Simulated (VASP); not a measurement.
# Zn in VASP: single point with LDA

Aim: the single point of Zn with LDA.

Everything below comes from runs of VASP 6.6.1. Logs are shortened: lines on timing, memory, paths and dates and some standing lists are left out, and cuts for length are marked.

## Step 1: The cell of the first run

The cell holds a slab with vacuum, 5 atoms: a = 2.551 Å, b = 2.551 Å, c = 24.701 Å, α = 90.00°, β = 90.00°, γ = 120.00°.

## Step 2: Single point, LDA

INCAR reads:

```
SYSTEM = Zn
ALGO = Normal
DIPOL = 0.5 0.5 0.500
EDIFF = 1E-6
ENCUT = 400
GGA_COMPAT = .False.
IDIPOL = 3
ISIF = 2
ISMEAR = 0
LASPH = .True.
LCHARG = .False.
LDIPOL = .True.
LREAL = .False.
LWAVE = .False.
NBANDS = 38
NELM = 120
NELMDL = -8
PREC = Accurate
SIGMA = 0.1
```

KPOINTS reads:

```
k-points
0
Gamma
  15 15 1
  0 0 0
```

POSCAR reads:

```
Zn
1.0
    2.5514179379      0.0000000000      0.0000000000
   -1.2757089690      2.2095927499      0.0000000000
    0.0000000000      0.0000000000     24.7014780296
Zn
5
Direct
    0.3333333333      0.6666666667      0.3070542287
    0.6666666667      0.3333333333      0.4043901166
    0.3333333333      0.6666666667      0.5000000133
    0.6666666667      0.3333333333      0.5956098835
    0.3333333333      0.6666666667      0.6929457579
```

Potentials or basis: VASP PAW LDA potentials, release 64 (Zn).

Run with:

```sh
$ cat potpaw_LDA.64/Zn/POTCAR > POTCAR
$ mpirun -np 1 vasp_std > vasp.out
```

OUTCAR:

```text
SYSTEM = Zn
   EDIFF = 1E-6
   ENCUT = 400
   ISIF = 2
   ISMEAR = 0
   LASPH = .True.
   LREAL = .False.
   NELM = 120
   NELMDL = -8
   PREC = Accurate

 ion  position               nearest neighbor table
   1  0.333  0.667  0.307-   2 2.82   2 2.82   2 2.82
   2  0.667  0.333  0.404-   3 2.78   3 2.78   3 2.78   1 2.82   1 2.82   1 2.82
   3  0.333  0.667  0.500-   4 2.78   4 2.78   4 2.78   2 2.78   2 2.78   2 2.78
   4  0.667  0.333  0.596-   3 2.78   3 2.78   3 2.78   5 2.82   5 2.82   5 2.82
   5  0.333  0.667  0.693-   4 2.82   4 2.82   4 2.82

  LATTYP: Found a hexagonal cell.
 ALAT       =     2.5514179379
 C/A-ratio  =     9.6814707080

  Lattice vectors:

 A1 = (   2.5514179379,   0.0000000000,   0.0000000000)
 A2 = (  -1.2757089690,   2.2095927499,   0.0000000000)
 A3 = (   0.0000000000,   0.0000000000,  24.7014780296)

Analysis of symmetry for initial positions (statically):
=====================================================================
 Subroutine PRICEL returns:
 Original cell was already a primitive cell.

 Routine SETGRP: Setting up the symmetry group for a
 hexagonal supercell.

 Subroutine GETGRP returns: Found 12 space group operations
 (whereof 12 operations were pure point group operations)
 out of a pool of 24 trial point group operations.

The static configuration has the point symmetry D_3h.

Analysis of symmetry for dynamics (positions and initial velocities):
=====================================================================
 Subroutine PRICEL returns:
 Original cell was already a primitive cell.

 Routine SETGRP: Setting up the symmetry group for a
 hexagonal supercell.

 Subroutine GETGRP returns: Found 12 space group operations
 (whereof 12 operations were pure point group operations)
 out of a pool of 24 trial point group operations.

The dynamic configuration has the point symmetry D_3h.

 Subroutine INISYM returns: Found 12 space group operations
 (whereof 12 operations are pure point group operations),
 and found     1 'primitive' translations

----------------------------------------------------------------------------------------

                                     Primitive cell

  volume of cell :     139.2569

  direct lattice vectors                    reciprocal lattice vectors
     2.551417938  0.000000000  0.000000000     0.391938924  0.226286043  0.000000000
    -1.275708969  2.209592750  0.000000000     0.000000000  0.452572086  0.000000000
     0.000000000  0.000000000 24.701478030     0.000000000  0.000000000  0.040483407

  length of vectors
     2.551417938  2.551417938 24.701478030     0.452572086  0.452572086  0.040483407

  position of ions in fractional coordinates (direct lattice)
     0.333333333  0.666666667  0.307054229
     0.666666667  0.333333333  0.404390117
     0.333333333  0.666666667  0.500000013
     0.666666667  0.333333333  0.595609884
     0.333333333  0.666666667  0.692945758

  ion indices of the primitive-cell ions
   primitive index   ion index
                 1           1
                 2           2
                 3           3
                 4           4
                 5           5

----------------------------------------------------------------------------------------

 KPOINTS: k-points

Automatic generation of k-mesh.
 Grid dimensions read from file:
 generate k-points for:   15   15    1

 Generating k-lattice:

  Cartesian coordinates                     Fractional coordinates (reciprocal lattice)
     0.026129262  0.015085736  0.000000000     0.066666667  0.000000000  0.000000000
     0.000000000  0.030171472  0.000000000     0.000000000  0.066666667  0.000000000
     0.000000000  0.000000000  0.040483407     0.000000000  0.000000000  1.000000000

  Length of vectors
     0.030171472  0.030171472  0.040483407

  Shift w.r.t. Gamma in fractional coordinates (k-lattice)
     0.000000000  0.000000000  0.000000000

 Subroutine IBZKPT returns following result:
 ===========================================

 Found     27 irreducible k-points:

 Following reciprocal coordinates:
            Coordinates               Weight
  0.000000  0.000000  0.000000      1.000000
  0.066667 -0.000000  0.000000      6.000000
  0.133333 -0.000000  0.000000      6.000000
  0.200000 -0.000000  0.000000      6.000000
  0.266667 -0.000000  0.000000      6.000000
  0.333333 -0.000000  0.000000      6.000000
[... 16 lines left out ...]
  0.333333  0.200000  0.000000     12.000000
  0.400000  0.200000  0.000000      6.000000
 [... further k-points ...]
   k-points           NKPTS =     27   k-points in BZ     NKDIM =     27   number of bands    NBANDS=     38
   number of dos      NEDOS =    301   number of ions     NIONS =      5
   total plane-waves  NPLWV =  52488
   dimension x,y,z NGX =    18 NGY =   18 NGZ =  162
   dimension x,y,z NGXF=    36 NGYF=   36 NGZF=  324
   ions per type =               5
   NGX,Y,Z   is equivalent  to a cutoff of  11.73, 11.73, 10.90 a.u.
   NGXF,Y,Z  is equivalent  to a cutoff of  23.46, 23.46, 21.81 a.u.
 SYSTEM =  Zn
   PREC   = accura    normal or accurate (medium, high low for compatibility)
   ISTART =      0    job   : 0-new  1-cont  2-samecut
   ICHARG =      2    charge: 1-file 2-atom 10-const
   ISPIN  =      1    spin polarized calculation?
   LNONCOLLINEAR =      F non collinear calculations
   LSORBIT =      F    spin-orbit coupling
   LASPH  =      T    aspherical Exc in radial PAW
   ENCUT  =  400.0 eV  29.40 Ry    5.42 a.u.   4.16  4.16 40.28*2*pi/ulx,y,z
   NELM   =    120;   NELMIN=  2; NELMDL= -8     # of ELM steps
   EDIFF  = 0.1E-05   stopping-criterion for ELM
   LREAL  =      F    real-space projection
   EDIFFG = 0.1E-04   stopping-criterion for IOM
   NSW    =      0    number of steps for IOM
   IBRION =     -1    ionic relax: 0-MD 1-quasi-New 2-CG
   NFREE  =      0    steps in history (QN), initial steepest desc. (CG)
   ISIF   =      2    stress and relaxation
   ISYM   =      2    0-nonsym 1-usesym 2-fastsym
   POTIM  = 0.5000    time-step for ionic-motion
   TEBEG  =    0.0;   TEEND  =   0.0 temperature during run
   PSTRESS=    0.0 pullay stress
   NELECT =      60.0000    total number of electrons
   NUPDOWN=      -1.0000    fix difference up-down
   EMIN   =  10.00;   EMAX   =-10.00  energy-range for DOS
   EFERMI =   0.00;   METHOD = LEGACY
   ISMEAR =     0;   SIGMA  =   0.10  broadening in eV -4-tet -1-fermi 0-gaus
   EFERMI_NEDOS =   21; number of points for ismear=-14 and -15
   IALGO  =     38    algorithm
   IMIX   =      4    mixing-type and parameters
     AMIX     =   0.40;   BMIX     =  1.00
     AMIX_MAG =   1.60;   BMIX_MAG =  1.00
  volume/ion in A,a.u.               =      27.85       187.95
  Fermi-wavevector in a.u.,A,eV,Ry     =   1.236478  2.336604 20.801639  1.528877
  Thomas-Fermi vector in A             =   2.371085
   LORBIT       =      0    0 simple, 1 ext, 2 COOP (PROOUT), +10 PAW based schemes
   GGA     = CA    functional components
   LHFCALC =     F    Hartree Fock is set to
   AEXX    =    0.0000 exact exchange contribution
   IVDW    =     0    specifies the selected vdW correction
   LEPSILON=     F    determine dielectric tensor
   LRPA    =     F    only Hartree local field effects (RPA)
 non-spin polarized calculation
 Gauss-broadening in eV      SIGMA  =   0.10
  energy-cutoff  :      400.00
  volume of cell :      139.26
 maximum number of plane-waves:      2562
 NGX is ok and might be reduce to    18

 dipolmoment           0.000000      0.000000      0.000000 electrons x Angstroem

 number of electron      59.9999985 magnetization

 dipolmoment           0.000000      0.000000     -0.000000 electrons x Angstroem

 Free energy of the ion-electron system (eV)
  ---------------------------------------------------
  ext. energy  EPLUGINS =         0.00000000
  ---------------------------------------------------
  free energy    TOTEN  =        -9.00979732 eV

  energy without entropy =       -9.00494202  energy(sigma->0) =       -9.00736967

 E-fermi :  -0.4739     XC(G=0):  -6.7568

 val. band max:       -0.5546703991   @ k =   0.0000   0.0000   0.0000
 cond. band min:      -0.4158802553   @ k =   0.0667  -0.0000   0.0000
 fundamental gap:      0.1387901438
 Fermi energy:        -0.4738694220

 k-point     1 :       0.0000    0.0000    0.0000
  band No.  band energies     occupation
      1     -11.6486      2.00000
      2     -10.8723      2.00000
      3     -10.1107      2.00000
      4      -9.6058      2.00000
      5      -9.5979      2.00000
      6      -8.8172      2.00000
[... 30 lines left out ...]
     37       6.3949      0.00000
     38       6.4346      0.00000

 k-point     2 :       0.0667   -0.0000    0.0000
  band No.  band energies     occupation
      1     -11.5055      2.00000
      2     -10.7342      2.00000
      3      -9.9942      2.00000
      4      -9.5257      2.00000
      5      -9.5066      2.00000
      6      -8.8032      2.00000
[... 30 lines left out ...]
     37       6.5299      0.00000
     38       6.5710      0.00000

 k-point     3 :       0.1333   -0.0000    0.0000
  band No.  band energies     occupation
      1     -11.0862      2.00000
      2     -10.3369      2.00000
      3      -9.6834      2.00000
      4      -9.3076      2.00000
      5      -9.2680      2.00000
      6      -8.7756      2.00000
[... 30 lines left out ...]
     37       6.9321      0.00000
     38       6.9785      0.00000

 k-point     4 :       0.2000   -0.0000    0.0000
  band No.  band energies     occupation
      1     -10.4391      2.00000
      2      -9.7717      2.00000
      3      -9.3488      2.00000
      4      -9.0475      2.00000
      5      -9.0163      2.00000
      6      -8.7669      2.00000
[... 30 lines left out ...]
     37       7.5867      0.00000
     38       7.6467      0.00000
[... 703 lines left out ...]
      4      -8.8521      2.00000
      5      -8.8468      2.00000
      6      -8.8085      2.00000
[... 30 lines left out ...]
     37       5.8609      0.00000
     38       6.1307      0.00000

 k-point    23 :       0.3333    0.2000    0.0000
  band No.  band energies     occupation
      1      -9.1383      2.00000
      2      -9.1269      2.00000
      3      -9.0311      2.00000
      4      -8.9050      2.00000
      5      -8.8509      2.00000
      6      -8.8050      2.00000
[... 30 lines left out ...]
     37       5.2717      0.00000
     38       5.4977      0.00000

 k-point    24 :       0.4000    0.2000    0.0000
  band No.  band energies     occupation
      1      -9.1593      2.00000
      2      -9.1379      2.00000
      3      -9.0458      2.00000
      4      -8.9255      2.00000
      5      -8.8531      2.00000
      6      -8.7972      2.00000
[... 30 lines left out ...]
     37       5.3161      0.00000
     38       5.3711      0.00000

 [... further k-points ...]

------------------------ aborting loop because EDIFF is reached ----------------------------------------

 vacuum level on the upper side and lower side of the slab       (xc-potential included)        -0.166        -0.166

  FORCE on cell =-STRESS in cart. coord.  units (eV):
  Direction    XX          YY          ZZ          XY          YZ          ZX
  --------------------------------------------------------------------------------------
  -------------------------------------------------------------------------------------
  Total       -0.4573400     -0.4573400     -0.1748531      0.0000000      0.0000000      0.0000000
  in kB       -5.2617834     -5.2617834     -2.0117177      0.0000000      0.0000000      0.0000000
  external PRESSURE =      -4.1784282 kB  Pullay stress =       0.0000000 kB

 VOLUME and BASIS-vectors are now :
 -----------------------------------------------------------------------------
  energy-cutoff  :      400.00
  volume of cell :      139.26
      direct lattice vectors                 reciprocal lattice vectors
     2.551417938  0.000000000  0.000000000     0.391938924  0.226286043  0.000000000
    -1.275708969  2.209592750  0.000000000     0.000000000  0.452572086  0.000000000
     0.000000000  0.000000000 24.701478030     0.000000000  0.000000000  0.040483407

 POSITION                                       TOTAL-FORCE (eV/Angst)
 -----------------------------------------------------------------------------------
     -0.00000      1.47306      7.58469        -0.000000     -0.000000     -0.011066
      1.27571      0.73653      9.98903         0.000000      0.000000      0.002332
     -0.00000      1.47306     12.35074        -0.000000      0.000000      0.000000
      1.27571      0.73653     14.71244         0.000000      0.000000     -0.002332
     -0.00000      1.47306     17.11678        -0.000000     -0.000000      0.011066
 -----------------------------------------------------------------------------------
    total drift:                                0.000000     -0.000000     -0.000002

  FREE ENERGIE OF THE ION-ELECTRON SYSTEM (eV)
  ---------------------------------------------------
  free  energy   TOTEN  =        -9.0097973249 eV

  energy  without entropy=       -9.0049420157  energy(sigma->0) =       -9.00736967

 vacuum level on the upper side and lower side of the slab         3.768         3.768
```

It took 2.7 min on 1 thread of Intel Xeon 8481C, shared host; peak memory 0.22 GiB.

Results:

* Free energy: -9.0098 eV
* Largest force: 0.011 eV/Å
* Band gap on the k mesh: zero (bands 30 and 31 overlap by 4.25 eV)

Forces in eV/Å, atoms in the order of the input:
```
Zn   0.000  0.000 -0.011
Zn   0.000  0.000  0.002
Zn   0.000  0.000  0.000
Zn   0.000  0.000 -0.002
Zn   0.000  0.000  0.011
```

The gap in the log of VASP goes by the Fermi energy; the results here count the filled bands.